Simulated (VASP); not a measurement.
# P (Pm-3m) in VASP: notebook, part 2 of 2

VASP 6.6.1. The steps go on from the part before.

**3. Single point, r2SCAN+rVV10**

This run uses another cell than the first one, of 16.75 Å³/atom.

The input, POSCAR:

```
P
1.0
    2.5585688000      0.0000000000      0.0000000000
    0.0000000000      2.5585688000      0.0000000000
    0.0000000000      0.0000000000      2.5585688000
P
1
Direct
    0.0000000000      0.0000000000      0.0000000000
```

The input, INCAR.step1:

```
PREC = Accurate ; ENCUT = 550
ISMEAR = 0 ; SIGMA = 0.1
LREAL = False ; LASPH = True
NELM = 120 ; NBANDS = 8
GGA = PE ; ALGO = Normal
EDIFF = 1E-5 ; LWAVE = True
LCHARG = False ; GGA_COMPAT = False
```

The input, INCAR.step2:

```
PREC = Accurate ; ENCUT = 550
EDIFF = 1E-6 ; ISMEAR = 0
SIGMA = 0.1 ; LREAL = False
LASPH = True ; NELM = 120
ALGO = Normal ; ISIF = 2
LWAVE = False ; LCHARG = False
METAGGA = R2SCAN ; LMIXTAU = True
LUSE_VDW = True ; IVDW_NL = 2
BPARAM = 11.95 ; CPARAM = 0.0093
NBANDS = 8 ; ISTART = 1
GGA_COMPAT = False
```

The input, KPOINTS:

```
regular mesh
0
Gamma
  8 8 8
```

Potentials or basis: VASP PAW PBE potentials, release 64 (P).

On the command line:

```
$ cat potpaw_PBE.64/P/POTCAR > POTCAR
$ cp INCAR.step1 INCAR
$ mpirun -np 1 vasp_std > vasp.out
$ cp INCAR.step2 INCAR
$ mpirun -np 1 vasp_std > vasp.out
```

OUTCAR:

```text
PREC = Accurate
   ENCUT = 550
   EDIFF = 1E-6
   ISMEAR = 0
   LREAL = False
   LASPH = True
   NELM = 120
   ISIF = 2
   METAGGA = R2SCAN
   IVDW_NL = 2
   BPARAM = 11.95
   ISTART = 1

 ion  position               nearest neighbor table
   1  0.000  0.000  0.000-

  LATTYP: Found a simple cubic cell.
 ALAT       =     2.5585688000

  Lattice vectors:

 A1 = (   2.5585688000,   0.0000000000,   0.0000000000)
 A2 = (   0.0000000000,   2.5585688000,   0.0000000000)
 A3 = (   0.0000000000,   0.0000000000,   2.5585688000)

Analysis of symmetry for initial positions (statically):
=====================================================================
 Subroutine PRICEL returns:
 Original cell was already a primitive cell.

 Routine SETGRP: Setting up the symmetry group for a
 simple cubic supercell.

 Subroutine GETGRP returns: Found 48 space group operations
 (whereof 48 operations were pure point group operations)
 out of a pool of 48 trial point group operations.

The static configuration has the point symmetry O_h .

Analysis of symmetry for dynamics (positions and initial velocities):
=====================================================================
 Subroutine PRICEL returns:
 Original cell was already a primitive cell.

 Routine SETGRP: Setting up the symmetry group for a
 simple cubic supercell.

 Subroutine GETGRP returns: Found 48 space group operations
 (whereof 48 operations were pure point group operations)
 out of a pool of 48 trial point group operations.

The dynamic configuration has the point symmetry O_h .

 Subroutine INISYM returns: Found 48 space group operations
 (whereof 48 operations are pure point group operations),
 and found     1 'primitive' translations

----------------------------------------------------------------------------------------

[... 112 lines left out ...]
  Fermi-wavevector in a.u.,A,eV,Ry     =   1.094127  2.067600 16.287723  1.197114
  Thomas-Fermi vector in A             =   2.230426
   LORBIT       =      0    0 simple, 1 ext, 2 COOP (PROOUT), +10 PAW based schemes
   METAGGA = R2SCAN    functional components
   LHFCALC =     F    Hartree Fock is set to
   AEXX    =    0.0000 exact exchange contribution
   IVDW_NL    =     2    kernel type
   BPARAM     =11.9500
   IVDW    =     0    specifies the selected vdW correction
   LEPSILON=     F    determine dielectric tensor
   LRPA    =     F    only Hartree local field effects (RPA)
 non-spin polarized calculation
 Gauss-broadening in eV      SIGMA  =   0.10
  energy-cutoff  :      550.00
  volume of cell :       16.75
 maximum number of plane-waves:       502
 NGX is ok and might be reduce to    20

 number of electron       5.0000000 magnetization

 Free energy of the ion-electron system (eV)
  ---------------------------------------------------
  ext. energy  EPLUGINS =         0.00000000
  ---------------------------------------------------
  free energy    TOTEN  =        -8.62093636 eV

  energy without entropy =       -8.61428543  energy(sigma->0) =       -8.61761090

 E-fermi :   7.5873     XC(G=0): -11.2503

 val. band max:        7.5543257152   @ k =   0.3750   0.2500   0.2500
 cond. band min:       7.8099803488   @ k =   0.3750   0.3750   0.3750
 fundamental gap:      0.2556546336
 Fermi energy:         7.5873043660

 k-point     1 :       0.0000    0.0000    0.0000
  band No.  band energies     occupation
      1      -8.2433      2.00000
      2      12.2618      0.00000
      3      12.2618      0.00000
      4      12.2618      0.00000
      5      15.0715      0.00000
      6      15.0715      0.00000
      7      21.4788      0.00000
      8      31.7649      0.00000
[... 243 lines left out ...]
 k-point    24 :       0.5000    0.3750    0.1250
  band No.  band energies     occupation
      1      -1.2102      2.00000
      2       2.3969      2.00000
      3       4.9281      2.00000
      4      11.4832      0.00000
      5      14.2460      0.00000
      6      20.9047      0.00000
      7      22.7022      0.00000
      8      26.0294      0.00000

 [... further k-points ...]

------------------------ aborting loop because EDIFF is reached ----------------------------------------

  FORCE on cell =-STRESS in cart. coord.  units (eV):
  Direction    XX          YY          ZZ          XY          YZ          ZX
  --------------------------------------------------------------------------------------
  -------------------------------------------------------------------------------------
  Total       -1.4658909     -1.4658909     -1.4658909      0.0000000      0.0000000     -0.0000000
  in kB     -140.2235458   -140.2235458   -140.2235458      0.0000000      0.0000000     -0.0000000
  external PRESSURE =    -140.2235458 kB  Pullay stress =       0.0000000 kB

 VOLUME and BASIS-vectors are now :
 -----------------------------------------------------------------------------
  energy-cutoff  :      550.00
  volume of cell :       16.75
      direct lattice vectors                 reciprocal lattice vectors
     2.558568800  0.000000000  0.000000000     0.390843506  0.000000000  0.000000000
     0.000000000  2.558568800  0.000000000     0.000000000  0.390843506  0.000000000
     0.000000000  0.000000000  2.558568800     0.000000000  0.000000000  0.390843506

 POSITION                                       TOTAL-FORCE (eV/Angst)
 -----------------------------------------------------------------------------------
      0.00000      0.00000      0.00000         0.000000      0.000000      0.000000
 -----------------------------------------------------------------------------------
    total drift:                               -0.000000     -0.000000      0.000000

  FREE ENERGIE OF THE ION-ELECTRON SYSTEM (eV)
  ---------------------------------------------------
  free  energy   TOTEN  =        -8.6209363612 eV

  energy  without entropy=       -8.6142854307  energy(sigma->0) =       -8.61761090
```

Run time: 41 s. Hardware: 1 thread of Intel Xeon 8259CL, shared host; peak memory 0.17 GiB.

Results:

```yaml
Free_energy: -8.6209 eV
Pressure: -14.0 GPa
Band_gap_on_the_k_mesh: zero (an odd number of electrons rules out a gap without spin polarisation)
```

Levels at points of the mesh, in eV from the Fermi level:
| k point | band 1 | band 2 | band 3 | band 4 | band 5 | band 6 | band 7 |
| --- | --- | --- | --- | --- | --- | --- | --- |
| (0.00, 0.00, 0.00) | -15.83 | 4.67 | 4.67 | 4.67 | 7.48 | 7.48 | 13.89 |
| (0.50, 0.00, 0.00) | -12.01 | -7.77 | 7.12 | 7.12 | 9.83 | 14.70 | 14.70 |
| (0.50, 0.50, 0.00) | -7.88 | -4.79 | -4.79 | 2.21 | 9.37 | 16.61 | 17.04 |
| (0.50, 0.50, 0.50) | -2.92 | -2.08 | -2.08 | -2.08 | 5.61 | 5.61 | 5.61 |

Caveat: the cell stands under tension; the PAW data sets were made with another functional, which shifts forces and pressure a little; an odd number of electrons without spin polarisation forces a metal; a magnetic or distorted state may lie lower.

The gap in the log of VASP goes by the Fermi energy; the results here count the filled bands.